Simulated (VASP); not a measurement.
# ZnO in VASP: relaxation of the atoms with PBEsol

Aim: the relaxation of the atoms of ZnO with PBEsol.

All numbers are computed with VASP 6.6.1; they aren't measurements. Logs are shortened: lines on timing, memory, paths and dates and some standing lists are left out, and cuts for length are marked.

## Step 1: The cell of the first run

The cell holds a slab with vacuum, 12 atoms: a = 3.230 Å, b = 3.230 Å, c = 28.667 Å, α = 90.00°, β = 90.00°, γ = 120.00°.

## Step 2: Relaxation of the atoms, PBEsol

INCAR reads:

```
PREC = Accurate ; ENCUT = 520
EDIFF = 1E-6 ; ISMEAR = 0
SIGMA = 0.05 ; LREAL = False
LASPH = True ; NELM = 60
ALGO = Normal ; ISIF = 2
LWAVE = False ; LCHARG = False
LDIPOL = True ; IDIPOL = 3
DIPOL = 0.5 0.5 0.500 ; GGA = PS
IBRION = 2 ; NSW = 80
EDIFFG = -0.02 ; KPAR = 4
```

KPOINTS reads:

```
Automatic mesh
0
Gamma
  9 9 1
```

POSCAR reads:

```
ZnO
1.0
    3.2300563402      0.0000000000      0.0000000000
   -1.6150281701      2.7973108462      0.0000000000
    0.0000000000      0.0000000000     28.6666317632
O Zn
6 6
Direct
    0.3333333333      0.6666666667      0.2616282255
    0.6666666667      0.3333333333      0.3525730768
    0.3333333333      0.6666666667      0.4435179280
    0.6666666667      0.3333333333      0.5344627792
    0.3333333333      0.6666666667      0.6254076305
    0.6666666667      0.3333333333      0.7163524817
    0.6666666667      0.3333333333      0.2836475183
    0.3333333333      0.6666666667      0.3745923695
    0.6666666667      0.3333333333      0.4655372208
    0.3333333333      0.6666666667      0.5564820720
    0.6666666667      0.3333333333      0.6474269232
    0.3333333333      0.6666666667      0.7383717745
```

Potentials or basis: VASP PAW PBE potentials, release 64 (O, Zn).

The run is started by

```console
> cat potpaw_PBE.64/O/POTCAR potpaw_PBE.64/Zn/POTCAR > POTCAR
> mpirun -np 4 vasp_std > vasp.out
```

OUTCAR:

```text
PREC = Accurate
   ENCUT = 520
   EDIFF = 1E-6
   ISMEAR = 0
   LREAL = False
   LASPH = True
   NELM = 60
   ISIF = 2
   GGA = PS
   IBRION = 2
   NSW = 80
   EDIFFG = -0.02

 ion  position               nearest neighbor table
   1  0.333  0.667  0.262-   7 1.97   7 1.97   7 1.97
   2  0.667  0.333  0.353-   8 1.97   8 1.97   8 1.97   7 1.98
   3  0.333  0.667  0.444-   9 1.97   9 1.97   9 1.97   8 1.98
   4  0.667  0.333  0.534-  10 1.97  10 1.97  10 1.97   9 1.98
   5  0.333  0.667  0.625-  11 1.97  11 1.97  11 1.97  10 1.98
   6  0.667  0.333  0.716-  12 1.97  12 1.97  12 1.97  11 1.98
   7  0.667  0.333  0.284-   1 1.97   1 1.97   1 1.97   2 1.98
   8  0.333  0.667  0.375-   2 1.97   2 1.97   2 1.97   3 1.98
   9  0.667  0.333  0.466-   3 1.97   3 1.97   3 1.97   4 1.98
  10  0.333  0.667  0.556-   4 1.97   4 1.97   4 1.97   5 1.98
  11  0.667  0.333  0.647-   5 1.97   5 1.97   5 1.97   6 1.98
  12  0.333  0.667  0.738-   6 1.97   6 1.97   6 1.97

  LATTYP: Found a hexagonal cell.
 ALAT       =     3.2300563402
 C/A-ratio  =     8.8749633889

  Lattice vectors:

 A1 = (   3.2300563402,   0.0000000000,   0.0000000000)
 A2 = (  -1.6150281701,   2.7973108462,   0.0000000000)
 A3 = (   0.0000000000,   0.0000000000,  28.6666317632)

Analysis of symmetry for initial positions (statically):
=====================================================================
 Subroutine PRICEL returns:
 Original cell was already a primitive cell.

 Routine SETGRP: Setting up the symmetry group for a
 hexagonal supercell.

 Subroutine GETGRP returns: Found  6 space group operations
 (whereof  6 operations were pure point group operations)
 out of a pool of 24 trial point group operations.

The static configuration has the point symmetry C_3v.

Analysis of symmetry for dynamics (positions and initial velocities):
=====================================================================
 Subroutine PRICEL returns:
 Original cell was already a primitive cell.

 Routine SETGRP: Setting up the symmetry group for a
 hexagonal supercell.

 Subroutine GETGRP returns: Found  6 space group operations
 (whereof  6 operations were pure point group operations)
 out of a pool of 24 trial point group operations.

The dynamic configuration has the point symmetry C_3v.

 Subroutine INISYM returns: Found  6 space group operations
 (whereof  6 operations are pure point group operations),
 and found     1 'primitive' translations

----------------------------------------------------------------------------------------

                                     Primitive cell

  volume of cell :     259.0165

  direct lattice vectors                    reciprocal lattice vectors
     3.230056340  0.000000000  0.000000000     0.309592123  0.178743096  0.000000000
    -1.615028170  2.797310846  0.000000000     0.000000000  0.357486191  0.000000000
     0.000000000  0.000000000 28.666631763     0.000000000  0.000000000  0.034883763

  length of vectors
     3.230056340  3.230056340 28.666631763     0.357486191  0.357486191  0.034883763

  position of ions in fractional coordinates (direct lattice)
     0.333333333  0.666666667  0.261628225
     0.666666667  0.333333333  0.352573077
     0.333333333  0.666666667  0.443517928
     0.666666667  0.333333333  0.534462779
     0.333333333  0.666666667  0.625407630
     0.666666667  0.333333333  0.716352482
     0.666666667  0.333333333  0.283647518
     0.333333333  0.666666667  0.374592370
     0.666666667  0.333333333  0.465537221
     0.333333333  0.666666667  0.556482072
     0.666666667  0.333333333  0.647426923
     0.333333333  0.666666667  0.738371775

  ion indices of the primitive-cell ions
   primitive index   ion index
                 1           1
                 2           2
                 3           3
                 4           4
                 5           5
                 6           6
                 7           7
                 8           8
                 9           9
                10          10
                11          11
                12          12

----------------------------------------------------------------------------------------

 KPOINTS: Automatic mesh

Automatic generation of k-mesh.
 Grid dimensions read from file:
 generate k-points for:    9    9    1

 Generating k-lattice:

  Cartesian coordinates                     Fractional coordinates (reciprocal lattice)
     0.034399125  0.019860344  0.000000000     0.111111111  0.000000000  0.000000000
     0.000000000  0.039720688  0.000000000     0.000000000  0.111111111  0.000000000
     0.000000000  0.000000000  0.034883763     0.000000000  0.000000000  1.000000000

  Length of vectors
     0.039720688  0.039720688  0.034883763

  Shift w.r.t. Gamma in fractional coordinates (k-lattice)
     0.000000000  0.000000000  0.000000000

 Subroutine IBZKPT returns following result:
 ===========================================

 Found     12 irreducible k-points:

 Following reciprocal coordinates:
            Coordinates               Weight
  0.000000  0.000000  0.000000      1.000000
  0.111111  0.000000  0.000000      6.000000
  0.222222  0.000000  0.000000      6.000000
  0.333333  0.000000  0.000000      6.000000
  0.444444  0.000000  0.000000      6.000000
  0.111111  0.111111  0.000000      6.000000
  0.222222  0.111111  0.000000     12.000000
  0.333333  0.111111  0.000000     12.000000
  0.444444  0.111111  0.000000      6.000000
  0.222222  0.222222  0.000000      6.000000
  0.333333  0.222222  0.000000     12.000000
  0.333333  0.333333  0.000000      2.000000
   k-points           NKPTS =     12   k-points in BZ     NKDIM =     12   number of bands    NBANDS=     64
   number of dos      NEDOS =    301   number of ions     NIONS =     12
   total plane-waves  NPLWV = 124416
   dimension x,y,z NGX =    24 NGY =   24 NGZ =  216
   dimension x,y,z NGXF=    48 NGYF=   48 NGZF=  432
   ions per type =               6   6
   NGX,Y,Z   is equivalent  to a cutoff of  12.35, 12.35, 12.53 a.u.
   NGXF,Y,Z  is equivalent  to a cutoff of  24.70, 24.70, 25.05 a.u.
 SYSTEM =  unknown system
   PREC   = accura    normal or accurate (medium, high low for compatibility)
   ISTART =      0    job   : 0-new  1-cont  2-samecut
   ICHARG =      2    charge: 1-file 2-atom 10-const
   ISPIN  =      1    spin polarized calculation?
   LNONCOLLINEAR =      F non collinear calculations
   LSORBIT =      F    spin-orbit coupling
   LASPH  =      T    aspherical Exc in radial PAW
   ENCUT  =  520.0 eV  38.22 Ry    6.18 a.u.   6.01  6.01 53.30*2*pi/ulx,y,z
   NELM   =     60;   NELMIN=  2; NELMDL= -5     # of ELM steps
   EDIFF  = 0.1E-05   stopping-criterion for ELM
   LREAL  =      F    real-space projection
   EDIFFG = -.2E-01   stopping-criterion for IOM
   NSW    =     80    number of steps for IOM
   IBRION =      2    ionic relax: 0-MD 1-quasi-New 2-CG
   NFREE  =      1    steps in history (QN), initial steepest desc. (CG)
   ISIF   =      2    stress and relaxation
   ISYM   =      2    0-nonsym 1-usesym 2-fastsym
   POTIM  = 0.5000    time-step for ionic-motion
   TEBEG  =    0.0;   TEEND  =   0.0 temperature during run
   PSTRESS=    0.0 pullay stress
   NELECT =     108.0000    total number of electrons
   NUPDOWN=      -1.0000    fix difference up-down
   EMIN   =  10.00;   EMAX   =-10.00  energy-range for DOS
   EFERMI =   0.00;   METHOD = LEGACY
   ISMEAR =     0;   SIGMA  =   0.05  broadening in eV -4-tet -1-fermi 0-gaus
   EFERMI_NEDOS =   21; number of points for ismear=-14 and -15
   IALGO  =     38    algorithm
   IMIX   =      4    mixing-type and parameters
     AMIX     =   0.40;   BMIX     =  1.00
     AMIX_MAG =   1.60;   BMIX_MAG =  1.00
  volume/ion in A,a.u.               =      21.58       145.66
  Fermi-wavevector in a.u.,A,eV,Ry     =   1.223039  2.311208 20.351921  1.495824
  Thomas-Fermi vector in A             =   2.358164
   LORBIT       =      0    0 simple, 1 ext, 2 COOP (PROOUT), +10 PAW based schemes
   GGA     = PS    functional components
   LHFCALC =     F    Hartree Fock is set to
   AEXX    =    0.0000 exact exchange contribution
   IVDW    =     0    specifies the selected vdW correction
   LEPSILON=     F    determine dielectric tensor
   LRPA    =     F    only Hartree local field effects (RPA)
 conjugate gradient relaxation of ions
 non-spin polarized calculation
 Gauss-broadening in eV      SIGMA  =   0.05
  energy-cutoff  :      520.00
  volume of cell :      259.02
 maximum number of plane-waves:      7032
   NGX = 13   NGY = 13   NGZ =107

 dipolmoment           0.000000      0.000000      0.019107 electrons x Angstroem

--------------------------------------- Ionic step        1  -------------------------------------------

 number of electron     108.0000112 magnetization

 Free energy of the ion-electron system (eV)
  ---------------------------------------------------
  ext. energy  EPLUGINS =         0.00000000
  ---------------------------------------------------
  free energy    TOTEN  =       -55.94973447 eV

  energy without entropy =      -55.94319435  energy(sigma->0) =      -55.94646441

------------------------ aborting loop because EDIFF is reached ----------------------------------------

  FORCE on cell =-STRESS in cart. coord.  units (eV):
  Direction    XX          YY          ZZ          XY          YZ          ZX
  --------------------------------------------------------------------------------------
  -------------------------------------------------------------------------------------
  Total       -1.9583542     -1.9583542      0.8601869     -0.0000000      0.0000000      0.0000000
  in kB      -12.1136306    -12.1136306      5.3207873     -0.0000000      0.0000000      0.0000000
  external PRESSURE =      -6.3021579 kB  Pullay stress =       0.0000000 kB
[... 119 lines left out ...]
  FREE ENERGIE OF THE ION-ELECTRON SYSTEM (eV)
  ---------------------------------------------------
  free  energy   TOTEN  =       -56.2586225504 eV

  energy  without entropy=      -56.2544806536  energy(sigma->0) =      -56.25655160

[... ionic steps 4 to 21 ...]

--------------------------------------- Ionic step       22  -------------------------------------------

 number of electron     108.0000111 magnetization

------------------------ aborting loop because EDIFF is reached ----------------------------------------

  FORCE on cell =-STRESS in cart. coord.  units (eV):
  Direction    XX          YY          ZZ          XY          YZ          ZX
  --------------------------------------------------------------------------------------
  -------------------------------------------------------------------------------------
  Total        6.3513619      6.3513619     -0.0153991      0.0000000      0.0000000     -0.0000000
  in kB       39.2870976     39.2870976     -0.0952528      0.0000000      0.0000000     -0.0000000
  external PRESSURE =      26.1596475 kB  Pullay stress =       0.0000000 kB
[... 77 lines left out ...]
  energy  without entropy=      -56.3110033933  energy(sigma->0) =      -56.31329882

--------------------------------------- Ionic step       24  -------------------------------------------

 number of electron     108.0000110 magnetization

 dipolmoment           0.000000      0.000000     -0.195973 electrons x Angstroem

 Free energy of the ion-electron system (eV)
  ---------------------------------------------------
  ext. energy  EPLUGINS =         0.00000000
  ---------------------------------------------------
  free energy    TOTEN  =       -56.31562974 eV

  energy without entropy =      -56.31103006  energy(sigma->0) =      -56.31332990

 E-fermi :  -1.0554     XC(G=0):  -6.5613

 val. band max:       -1.0573374478   @ k =   0.0000   0.0000   0.0000
 cond. band min:      -0.8365771487   @ k =   0.2222   0.0000   0.0000
 fundamental gap:      0.2207602991
 Fermi energy:        -1.0553612938

 k-point     1 :       0.0000    0.0000    0.0000
  band No.  band energies     occupation
      1     -21.7594      2.00000
      2     -20.8860      2.00000
      3     -20.0894      2.00000
      4     -19.3316      2.00000
      5     -18.7043      2.00000
      6     -18.0384      2.00000
[... 793 lines left out ...]
     63       6.4312      0.00000
     64       6.4494      0.00000

------------------------ aborting loop because EDIFF is reached ----------------------------------------

 vacuum level on the upper side and lower side of the slab       (xc-potential included)        -2.127         1.766

  FORCE on cell =-STRESS in cart. coord.  units (eV):
  Direction    XX          YY          ZZ          XY          YZ          ZX
  --------------------------------------------------------------------------------------
  -------------------------------------------------------------------------------------
  Total        6.4322829      6.4322829      0.0072888     -0.0000000      0.0000000      0.0000000
  in kB       39.7876441     39.7876441      0.0450857     -0.0000000      0.0000000      0.0000000
  external PRESSURE =      26.5401246 kB  Pullay stress =       0.0000000 kB

 VOLUME and BASIS-vectors are now :
 -----------------------------------------------------------------------------
  energy-cutoff  :      520.00
  volume of cell :      259.02
      direct lattice vectors                 reciprocal lattice vectors
     3.230056340  0.000000000  0.000000000     0.309592123  0.178743096  0.000000000
    -1.615028170  2.797310846  0.000000000     0.000000000  0.357486191  0.000000000
     0.000000000  0.000000000 28.666631763     0.000000000  0.000000000  0.034883763
[... 18 lines left out ...]
  FREE ENERGIE OF THE ION-ELECTRON SYSTEM (eV)
  ---------------------------------------------------
  free  energy   TOTEN  =       -56.3156297367 eV

  energy  without entropy=      -56.3110300645  energy(sigma->0) =      -56.31332990

 reached required accuracy - stopping structural energy minimisation

 vacuum level on the upper side and lower side of the slab         1.622         5.595
```

It took 30 min on 4 MPI ranks of Intel Xeon Platinum 8259CL at 2.50GHz (Skylake/Cascade Lake), shared host; peak memory 0.46 GiB.

Results:

```yaml
Free_energy: -56.3156 eV
Energy_gained_by_relaxing: 30.5 meV/atom
Ionic_steps: 24
Largest_force_after_relaxing: 0.019 eV/Å
Band_gap_on_the_k_mesh: zero (bands 54 and 55 overlap by 0.50 eV)
```

Forces in eV/Å, atoms in the order of the input:
```
O    0.000  0.000  0.001
O    0.000  0.000 -0.008
O    0.000  0.000  0.019
O    0.000  0.000  0.003
O    0.000  0.000  0.019
O    0.000  0.000 -0.009
Zn   0.000  0.000 -0.018
Zn   0.000  0.000 -0.003
Zn   0.000  0.000 -0.015
Zn   0.000  0.000  0.019
Zn   0.000  0.000 -0.002
Zn   0.000  0.000 -0.004
```

Step by step:
```tsv
step	energy change (eV)	largest force (eV/Å)	pressure (GPa)
1	0.0000	1.4158	-0.63
2	-0.1977	0.7130	-0.16
3	-0.3089	0.2782	0.58
4	-0.3097	0.2719	0.62
5	-0.3273	0.2231	0.80
6	-0.3336	0.1796	0.98
7	-0.3430	0.1082	1.17
8	-0.3463	0.0948	1.33
9	-0.3464	0.0981	1.35
10	-0.3497	0.0662	1.47
11	-0.3510	0.0832	1.61
12	-0.3536	0.0594	1.63
13	-0.3556	0.0766	1.76
14	-0.3569	0.1493	1.97
15	-0.3581	0.1273	1.96
16	-0.3609	0.0753	2.15
17	-0.3624	0.1043	2.49
18	-0.3645	0.0536	2.53
19	-0.3649	0.0541	2.59
20	-0.3649	0.0533	2.65
21	-0.3654	0.0332	2.65
22	-0.3656	0.0367	2.62
23	-0.3659	0.0228	2.66
24	-0.3659	0.0193	2.65
```

Final structure:
```
O Zn
1.0
     3.23006    0.00000    0.00000
    -1.61503    2.79731    0.00000
     0.00000    0.00000   28.66663
O Zn
6 6
Cartesian
  0.0000 1.8649 7.8503
  1.6150 0.9324 10.2811
  0.0000 1.8649 12.8127
  1.6150 0.9324 15.3755
  0.0000 1.8649 17.9462
  1.6150 0.9324 20.5752
  1.6150 0.9324 8.1218
  0.0000 1.8649 10.6979
  1.6150 0.9324 13.2630
  0.0000 1.8649 15.8186
  1.6150 0.9324 18.3885
  0.0000 1.8649 20.8689
```

Levels at points of the mesh, in eV from the Fermi level:
```
           k point  band 52  band 53  band 54  band 55  band 56  band 57
(0.00, 0.00, 0.00)     0.00     0.00     0.48     0.48     0.58     1.66
```

Caveat: the PAW data sets were made with another functional, which shifts forces and pressure a little.

The gap in the log of VASP goes by the Fermi energy; the results here count the filled bands.